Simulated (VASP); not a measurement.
CaF2, 3 atoms in the cell. Symmetry: P4/mmm, No. 123, tetragonal system. The conventional cell has a = 3.636 Å, b = 3.636 Å, c = 2.931 Å, α = 90.00°, β = 90.00°, γ = 90.00°. Within 3.1 Å of Ca (site symmetry 4/mmm) lie 8 F at 2.34 Å and 2 Ca at 2.93 Å. Within 3.1 Å of F (site symmetry mmm) lie 4 Ca at 2.34 Å and 6 F at 2.57 to 2.93 Å. 

| Item | Value |
| --- | --- |
| Program | VASP 6.6.1 |
| Task | single point |
| Functional | revPBE |
| Potentials or basis | VASP PAW PBE potentials, release 64 (Ca_sv, F) |
| Cutoff | 600 eV |
| k mesh | 4 × 4 × 4 |
| Occupations | methfessel-paxton, width 0.136057 eV |
| Spin | no spin polarisation |
| Dipole correction | no |
| Further INCAR settings | ALGO = Normal; EDIFF = 1e-06; NBANDS = 19 |

Potentials or basis: VASP PAW PBE potentials, release 64 (Ca_sv, F).

Run with:

```sh
$ cat potpaw_PBE.64/Ca_sv/POTCAR potpaw_PBE.64/F/POTCAR > POTCAR
$ mpirun -np 1 vasp_std > vasp.out
```

Hardware: 1 thread of Intel Xeon 8259CL, on a shared host.

Estimate the wall time of this run.

Run time: 19 s on 1 thread of Intel Xeon 8259CL (shared host), peak memory 0.16 GiB. Counts: scf iterations 13, k points 18.
